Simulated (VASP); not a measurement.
# B17N18 (a cell with a defect) in VASP: notebook

The runs below take B17N18 (a cell with a defect) through single point, with r2SCANh, PBE.

Program: VASP 6.6.1. These are calculated values, not measurements. Logs are shortened: lines on timing, memory, paths and dates and some standing lists are left out, and cuts for length are marked.

### 1 The cell of the first run

The cell holds a defect, 35 atoms: a = 7.465 Å, b = 7.465 Å, c = 6.495 Å, α = 90.00°, β = 90.00°, γ = 120.00°.

### 2 Single point, r2SCANh

POSCAR reads:

```
B17N18
1.0
    7.4650312800      0.0000000000      0.0000000000
   -3.7325156400      6.4649067300      0.0000000000
    0.0000000000      0.0000000000      6.4954828800
B N
17 18
Direct
    0.1209307300      0.2217757700      0.2468667000
    0.3093431500      0.2484394400      0.6959498500
    0.1198387900      0.5573985900      0.2518851500
    0.2122002100      0.4627099900      0.7145011800
    0.1210079800      0.8933665700      0.2378595300
    0.2163248300      0.7860049800      0.7730610200
    0.4518964500      0.2200095300      0.3469887700
    0.5509055300      0.1010273900      0.6939837400
    0.4551505200      0.5553893000      0.2583828900
    0.4541576700      0.8915994100      0.2490838700
    0.5527925200      0.7642242700      0.7539284600
    0.7848711500      0.2224942700      0.2479038400
    0.8886744200      0.1059854800      0.7234486500
    0.7833498600      0.5559757300      0.2573463100
    0.8788163000      0.4502641800      0.7307089200
    0.7866255500      0.8896576500      0.2327485700
    0.8972394800      0.7713676400      0.7984286900
    0.1137719000      0.2374099200      0.7088904100
    0.2287175700      0.1122342500      0.2671857200
    0.1028890500      0.5690886400      0.7033653100
    0.2307605000      0.4456093900      0.2530691700
    0.1155641000      0.8894586100      0.8416491000
    0.2316765500      0.7794328400      0.2515644700
    0.4345065600      0.1892160100      0.5942880300
    0.5658863400      0.1107978900      0.2691180600
    0.4240396300      0.5438569300      0.7418612600
    0.5651390600      0.4478203200      0.2855568800
    0.4448705100      0.8883009500      0.7605694700
    0.5643110000      0.7782190200      0.2355333200
    0.7759655400      0.2185276700      0.7035153600
    0.8975846900      0.1124041700      0.2228902200
    0.7808002800      0.5546554600      0.7903451500
    0.8974326000      0.4453492000      0.2514518600
    0.7804072700      0.8856405000      0.7541110000
    0.8964053300      0.7788902300      0.2415192300
```

INCAR.step1 reads:

```
PREC = Accurate
ENCUT = 580
EDIFF = 1E-5
ISMEAR = -1
SIGMA = 0.01
LREAL = Auto
LASPH = T
NELM = 120
ALGO = Normal
ISIF = 2
LWAVE = T
NBANDS = 94
GGA = PE
NELECT = 144.0
GGA_COMPAT = F
```

INCAR.step2 reads:

```
PREC = Accurate
ENCUT = 580
EDIFF = 1E-6
ISMEAR = -1
SIGMA = 0.01
LREAL = Auto
LASPH = T
NELM = 120
ALGO = Normal
ISIF = 2
LWAVE = F
LCHARG = T
METAGGA = R2SCAN
LHFCALC = T
AEXX = 0.1
LMIXTAU = T
PRECFOCK = Fast
LELF = T
LVHAR = T
NBANDS = 94
ISTART = 1
NELECT = 144.0
GGA_COMPAT = F
```

KPOINTS reads:

```
regular mesh
0
Gamma
  1 1 1
```

Potentials or basis: VASP PAW PBE potentials, release 64 (B, N).

Launch:

```
> cat potpaw_PBE.64/B/POTCAR potpaw_PBE.64/N/POTCAR > POTCAR
> cp INCAR.step1 INCAR
> mpirun -np 1 vasp_gam > vasp.out
> cp INCAR.step2 INCAR
> mpirun -np 1 vasp_gam > vasp.out
```

OUTCAR:

```text
PREC = Accurate
   ENCUT = 580
   EDIFF = 1E-6
   ISMEAR = -1
   LREAL = Auto
   LASPH = T
   NELM = 120
   ISIF = 2
   METAGGA = R2SCAN
   LHFCALC = T
   AEXX = 0.1
   PRECFOCK = Fast
   ISTART = 1
   NELECT = 144.0

 ion  position               nearest neighbor table
   1  0.121  0.222  0.247-  19 1.41  21 1.45  31 1.45
   2  0.309  0.248  0.696-  24 1.38  18 1.42  26 1.95   4 2.06
   3  0.120  0.557  0.252-  23 1.44  33 1.44  21 1.44
   4  0.212  0.463  0.715-  26 1.39  20 1.40  18 1.46   2 2.06
   5  0.121  0.893  0.238-  19 1.43  35 1.45  23 1.45
   6  0.216  0.786  0.773-  22 1.39  20 1.47  28 1.48
   7  0.452  0.220  0.347-  27 1.53  25 1.53  19 1.53  24 1.62
   8  0.551  0.101  0.694-  28 1.44  30 1.46  24 1.48
   9  0.455  0.555  0.258-  27 1.42  29 1.45  21 1.45
  10  0.454  0.892  0.249-  25 1.42  23 1.44  29 1.45
  11  0.553  0.764  0.754-  26 1.43  34 1.47  28 1.50
  12  0.785  0.222  0.248-  25 1.42  33 1.44  31 1.45
  13  0.889  0.106  0.723-  34 1.44  30 1.46  18 1.47
  14  0.783  0.556  0.257-  27 1.42  35 1.44  33 1.45
  15  0.879  0.450  0.731-  32 1.36  20 1.46  30 1.51
  16  0.787  0.890  0.233-  35 1.43  29 1.44  31 1.44
  17  0.897  0.771  0.798-  32 1.40  22 1.44  34 1.52
  18  0.114  0.237  0.709-   2 1.42   4 1.46  13 1.47
  19  0.229  0.112  0.267-   1 1.41   5 1.43   7 1.53
  20  0.103  0.569  0.703-   4 1.40  15 1.46   6 1.47
  21  0.231  0.446  0.253-   3 1.44   1 1.45   9 1.45
  22  0.116  0.889  0.842-   6 1.39  17 1.44
  23  0.232  0.779  0.252-   3 1.44  10 1.44   5 1.45
  24  0.435  0.189  0.594-   2 1.38   8 1.48   7 1.62
  25  0.566  0.111  0.269-  12 1.42  10 1.42   7 1.53
  26  0.424  0.544  0.742-   4 1.39  11 1.43   2 1.95
  27  0.565  0.448  0.286-   9 1.42  14 1.42   7 1.53
  28  0.445  0.888  0.761-   8 1.44   6 1.48  11 1.50
  29  0.564  0.778  0.236-  16 1.44  10 1.45   9 1.45
  30  0.776  0.219  0.704-   8 1.46  13 1.46  15 1.51
  31  0.898  0.112  0.223-  16 1.44  12 1.45   1 1.45
  32  0.781  0.555  0.790-  15 1.36  17 1.40
  33  0.897  0.445  0.251-   3 1.44  12 1.44  14 1.45
  34  0.780  0.886  0.754-  13 1.44  11 1.47  17 1.52
  35  0.896  0.779  0.242-  16 1.43  14 1.44   5 1.45

  LATTYP: Found a hexagonal cell.
 ALAT       =     7.4650312800
 C/A-ratio  =     0.8701213212

  Lattice vectors:

 A1 = (   7.4650312800,   0.0000000000,   0.0000000000)
[... 178 lines left out ...]
   ISYM   =      3    0-nonsym 1-usesym 2-fastsym
   POTIM  = 0.5000    time-step for ionic-motion
   TEBEG  =    0.0;   TEEND  =   0.0 temperature during run
   PSTRESS=    0.0 pullay stress
   NELECT =     144.0000    total number of electrons
   NUPDOWN=      -1.0000    fix difference up-down
   EMIN   =  10.00;   EMAX   =-10.00  energy-range for DOS
   EFERMI =   0.00;   METHOD = LEGACY
   ISMEAR =    -1;   SIGMA  =   0.01  broadening in eV -4-tet -1-fermi 0-gaus
   EFERMI_NEDOS =   21; number of points for ismear=-14 and -15
   IALGO  =     38    algorithm
   IMIX   =      1    mixing-type and parameters
     AMIX     =   0.40;   BMIX     =  1.00
     AMIX_MAG =   1.60;   BMIX_MAG =  1.00
  volume/ion in A,a.u.               =       8.96        60.44
  Fermi-wavevector in a.u.,A,eV,Ry     =   1.263166  2.387038 21.709310  1.595589
  Thomas-Fermi vector in A             =   2.396537
   LORBIT       =      0    0 simple, 1 ext, 2 COOP (PROOUT), +10 PAW based schemes
   METAGGA = R2SCAN    functional components
   LHFCALC =     T    Hartree Fock is set to
   PRECFOCK=fast      Normal, Fast or Accurate (Low or Medium for compatibility)
   ENCUT4O =  -1.0   cutoff for four orbital integrals eV
   NKREDX  =     1    reduce k-point grid by
   NKREDY  =     1    reduce k-point grid by
   NKREDZ  =     1    reduce k-point grid by
   AEXX    =    0.1000 exact exchange contribution
   HFSCREEN=    0.0000 screening length (either q_TF or 0.3 A-1)
   HFSCREENC=   0.0000 screening length for correlation (either q_TF or 0.3 A-1)
   ENCUTFOCK=  -1.0 apply spherical cutoff to Coloumb kernel
   IVDW    =     0    specifies the selected vdW correction
   LEPSILON=     F    determine dielectric tensor
   LRPA    =     F    only Hartree local field effects (RPA)
 non-spin polarized calculation
  energy-cutoff  :      580.00
  volume of cell :      313.48
 maximum number of plane-waves:      4996
 NGX is ok and might be reduce to    60
  NGX = 30; NGY = 30; NGZ = 28

 number of electron     143.9999991 magnetization

 Free energy of the ion-electron system (eV)
  ---------------------------------------------------
  ext. energy  EPLUGINS =         0.00000000
  ---------------------------------------------------
  free energy    TOTEN  =      -337.27467347 eV

  energy without entropy =     -337.27467347  energy(sigma->0) =     -337.27467347

 E-fermi :   4.0445     XC(G=0):  -9.9911

 val. band max:        3.7774384534   @ k =   0.0000   0.0000   0.0000
 cond. band min:       7.2278393146   @ k =   0.0000   0.0000   0.0000
 fundamental gap:      3.4504008612
 Fermi energy:         4.0445308152

 k-point     1 :       0.0000    0.0000    0.0000
  band No.  band energies     occupation
      1     -18.2275      2.00000
      2     -16.9583      2.00000
      3     -16.2414      2.00000
      4     -16.2167      2.00000
      5     -16.1656      2.00000
      6     -16.0463      2.00000
[... 76 lines left out ...]
     83      10.0721      0.00000
     84      10.3438      0.00000
 [bands above 84 left out]

------------------------ aborting loop because EDIFF is reached ----------------------------------------

  FORCE on cell =-STRESS in cart. coord.  units (eV):
  Direction    XX          YY          ZZ          XY          YZ          ZX
  --------------------------------------------------------------------------------------
  -------------------------------------------------------------------------------------
  Total       24.8603142     15.2107889     31.8161218     -0.8831940     -0.0362919      0.0902347
  in kB      127.0608795     77.7422279    162.6119600     -4.5139981     -0.1854879      0.4611888
  external PRESSURE =     122.4716891 kB  Pullay stress =       0.0000000 kB

 VOLUME and BASIS-vectors are now :
 -----------------------------------------------------------------------------
  energy-cutoff  :      580.00
  volume of cell :      313.48
      direct lattice vectors                 reciprocal lattice vectors
     7.465031280  0.000000000  0.000000000     0.133957912  0.077340636  0.000000000
    -3.732515640  6.464906730  0.000000000     0.000000000  0.154681273  0.000000000
     0.000000000  0.000000000  6.495482880     0.000000000  0.000000000  0.153953142

 POSITION                                       TOTAL-FORCE (eV/Angst)
 -----------------------------------------------------------------------------------
      0.07497      1.43376      1.60352         0.072105     -0.050483     -0.023976
      1.38195      1.60614      4.52053        -0.000261      0.057777     -0.292749
     -1.18590      3.60353      1.63612        -0.023146      0.012050     -0.005112
     -0.14299      2.99138      4.64103         0.035519      0.160263      0.064546
     -2.43118      5.77553      1.54501        -0.026716      0.027622      0.115125
     -1.31890      5.08145      5.02140        -0.196995      0.072538      0.009857
[... 27 lines left out ...]
      2.52010      5.72558      4.89832        -0.048833      0.092677      0.034816
      3.78447      5.03545      1.56878        -0.009671      0.002772      0.005213
 -----------------------------------------------------------------------------------
    total drift:                                0.012674     -0.034899     -0.000548

  FREE ENERGIE OF THE ION-ELECTRON SYSTEM (eV)
  ---------------------------------------------------
  free  energy   TOTEN  =      -337.2746734724 eV

  energy  without entropy=     -337.2746734724  energy(sigma->0) =     -337.27467347
```

OSZICAR.step1:

```text
N       E                     dE             d eps       ncg     rms          rms(c)
DAV:   1     0.143007854373E+04    0.14301E+04   -0.88782E+04   188   0.167E+03
DAV:   2    -0.176531495463E+03   -0.16066E+04   -0.15125E+04   280   0.416E+02
DAV:   3    -0.317860290606E+03   -0.14133E+03   -0.13971E+03   224   0.133E+02
DAV:   4    -0.321271868244E+03   -0.34116E+01   -0.33985E+01   224   0.216E+01
DAV:   5    -0.321352917740E+03   -0.81049E-01   -0.80949E-01   216   0.316E+00    0.351E+01
DAV:   6    -0.286573818108E+03    0.34779E+02   -0.99251E+01   208   0.312E+01    0.151E+01
DAV:   7    -0.284022475793E+03    0.25513E+01   -0.61106E+00   224   0.856E+00    0.959E+00
DAV:   8    -0.283262561791E+03    0.75991E+00   -0.26234E+00   208   0.529E+00    0.140E+00
DAV:   9    -0.283256232862E+03    0.63289E-02   -0.19446E-01   224   0.173E+00    0.773E-01
DAV:  10    -0.283264206016E+03   -0.79732E-02   -0.23912E-02   208   0.561E-01    0.322E-01
DAV:  11    -0.283267247071E+03   -0.30411E-02   -0.43892E-03   216   0.259E-01    0.115E-01
DAV:  12    -0.283268149853E+03   -0.90278E-03   -0.98230E-04   216   0.124E-01    0.563E-02
DAV:  13    -0.283268327008E+03   -0.17715E-03   -0.17124E-04   232   0.500E-02    0.257E-02
DAV:  14    -0.283268373627E+03   -0.46618E-04   -0.44465E-05   184   0.254E-02    0.706E-03
DAV:  15    -0.283268378945E+03   -0.53179E-05   -0.58690E-06   152   0.977E-03
   1 F= -.28326838E+03 E0= -.28326838E+03  d E =-.215309E-10
```

It took 9.5 min on 1 thread of Intel Xeon 8481C, shared host; peak memory 0.54 GiB.

Results:

| Property | Result |
| --- | --- |
| Free energy | -337.2747 eV |
| Largest force | 0.318 eV/Å |

Forces on the atoms (eV/Å):
```
B    0.072 -0.050 -0.024
B    0.000  0.058 -0.293
B   -0.023  0.012 -0.005
B    0.036  0.160  0.065
B   -0.027  0.028  0.115
B   -0.197  0.073  0.010
B   -0.039 -0.008 -0.002
B   -0.002 -0.016 -0.015
B    0.079 -0.037 -0.007
B   -0.008  0.017  0.003
B   -0.015 -0.053 -0.037
B   -0.051 -0.010 -0.018
B   -0.026 -0.073  0.036
B   -0.049  0.003  0.012
B   -0.198  0.173  0.140
B    0.035 -0.043  0.010
B    0.113 -0.095 -0.034
N    0.189  0.122  0.010
N   -0.132 -0.021 -0.033
N    0.158 -0.108  0.082
N   -0.025  0.000  0.013
N    0.061 -0.266 -0.156
N    0.019 -0.015 -0.015
N   -0.101  0.011  0.247
N    0.117 -0.054  0.001
N   -0.300 -0.042 -0.052
N   -0.023  0.107 -0.028
N    0.060  0.030 -0.086
N   -0.017  0.024  0.036
N    0.031 -0.026 -0.006
N   -0.006  0.017  0.063
N    0.303 -0.008 -0.097
N    0.025 -0.005  0.023
N   -0.049  0.093  0.035
N   -0.010  0.003  0.005
```

Caveat: the k points lie up to 0.97 Å⁻¹ apart, too coarse for converged energies, forces and pressures; the cell carries a net charge on a neutralising background, which shifts energy and pressure; the cell is charged against a uniform background, so pressure and absolute levels hang on convention; the PAW data sets were made with another functional, which shifts forces and pressure a little.

### 3 Single point, PBE

INCAR reads:

```
SYSTEM = B17N18
PREC = Accurate ; ENCUT = 520
EDIFF = 1E-6 ; ISMEAR = -1
SIGMA = 0.01 ; LREAL = Auto
LASPH = .True. ; NELM = 120
ALGO = Normal ; ISIF = 2
LWAVE = .False. ; LCHARG = .False.
GGA = PE ; NBANDS = 94
NELECT = 144.0 ; GGA_COMPAT = .False.
```

KPOINTS reads:

```
regular mesh
0
Gamma
  1 1 1
  0 0 0
```

POSCAR reads:

```
B17N18
1.0
    7.4650312800      0.0000000000      0.0000000000
   -3.7325156400      6.4649067300      0.0000000000
    0.0000000000      0.0000000000      6.4954828800
B N
17 18
Direct
    0.1166911294      0.2275615197      0.2518333171
    0.2263181000      0.1074580081      0.6993928063
    0.1158934159      0.5617709817      0.2550554024
    0.2319388861      0.4507169433      0.7419756297
    0.1163493907      0.8978378564      0.2498169928
    0.2236912422      0.7783522965      0.7576257364
    0.4468592303      0.2247792676      0.3587175954
    0.5503237961      0.1054115749      0.6935867715
    0.4513775747      0.5601446628      0.2610249355
    0.4513449657      0.8977487599      0.2520679417
    0.5510296406      0.7699401102      0.7786521947
    0.7805458457      0.2274889742      0.2515883777
    0.8892288245      0.1093053666      0.7270935952
    0.7786253852      0.5603909153      0.2633269969
    0.8890014608      0.4506263001      0.7248980695
    0.7824715080      0.8951290779      0.2335312136
    0.8890364115      0.7716261361      0.7678088130
    0.1153697448      0.2226647746      0.7138534710
    0.2241901361      0.1166182331      0.2709744653
    0.1148629730      0.5585468052      0.7199403164
    0.2267462133      0.4506600206      0.2584218958
    0.1185251626      0.8955445518      0.7758314652
    0.2273683123      0.7848493740      0.2542944121
    0.4225875642      0.1772007003      0.5969991872
    0.5621362126      0.1167272834      0.2718098150
    0.4359854059      0.5576439306      0.7985723457
    0.5615082033      0.4533881342      0.2952578023
    0.4467520742      0.8945450014      0.7693926829
    0.5608258946      0.7840880328      0.2401230253
    0.7769675855      0.2215640627      0.7064711100
    0.8937816377      0.1178590863      0.2259123805
    0.7899518360      0.5598206055      0.7591338613
    0.8935866350      0.4507542215      0.2564072650
    0.7789962132      0.8895194069      0.7548530403
    0.8929163089      0.7838317259      0.2380381919
```

Potentials or basis: VASP PAW PBE potentials, release 64 (B, N).

Launch:

```
> cat potpaw_PBE.64/B/POTCAR potpaw_PBE.64/N/POTCAR > POTCAR
> mpirun -np 1 vasp_gam > vasp.out
```

It took 67 s on 1 thread of Intel Xeon (Emerald Rapids), shared host; peak memory 0.35 GiB.

The run converged. Its results:

```
Free energy   : -286.1015 eV
Largest force : 0.109 eV/Å
```

Forces on the atoms (eV/Å):
```
B   -0.004  0.011 -0.001
B   -0.016 -0.108  0.004
B   -0.006  0.004  0.001
B    0.033 -0.032  0.018
B   -0.001  0.000  0.004
B    0.012 -0.003 -0.008
B   -0.005  0.014  0.016
B    0.006  0.021  0.000
B   -0.008  0.001 -0.002
B   -0.008  0.004 -0.003
B    0.019  0.012  0.032
B   -0.007  0.013 -0.001
B    0.002  0.005  0.000
B   -0.004  0.002  0.004
B    0.008 -0.020 -0.017
B   -0.004  0.005 -0.008
B   -0.018  0.003 -0.021
N    0.012 -0.010  0.003
N   -0.002  0.008  0.001
N    0.023 -0.010  0.014
N   -0.004  0.006  0.000
N   -0.002  0.004 -0.060
N   -0.005  0.008 -0.001
N   -0.001 -0.005 -0.011
N   -0.009  0.009  0.001
N    0.014  0.012  0.058
N   -0.005  0.001  0.002
N    0.005  0.002  0.013
N   -0.005  0.007 -0.001
N   -0.001  0.013 -0.001
N   -0.005  0.005  0.000
N   -0.003  0.004 -0.028
N   -0.004  0.006  0.000
N   -0.004  0.003 -0.003
N   -0.003  0.007 -0.007
```

Levels at points of the mesh, in eV from the Fermi level:
```tsv
k point	band 70	band 71	band 72	band 73	band 74	band 75
(0.00, 0.00, 0.00)	-2.27	-1.75	-0.33	1.48	1.98	2.16
```

Caveat: the k points lie up to 0.97 Å⁻¹ apart, too coarse for converged energies, forces and pressures; the cell carries a net charge on a neutralising background, which shifts energy and pressure; the cell is charged against a uniform background, so pressure and absolute levels hang on convention.
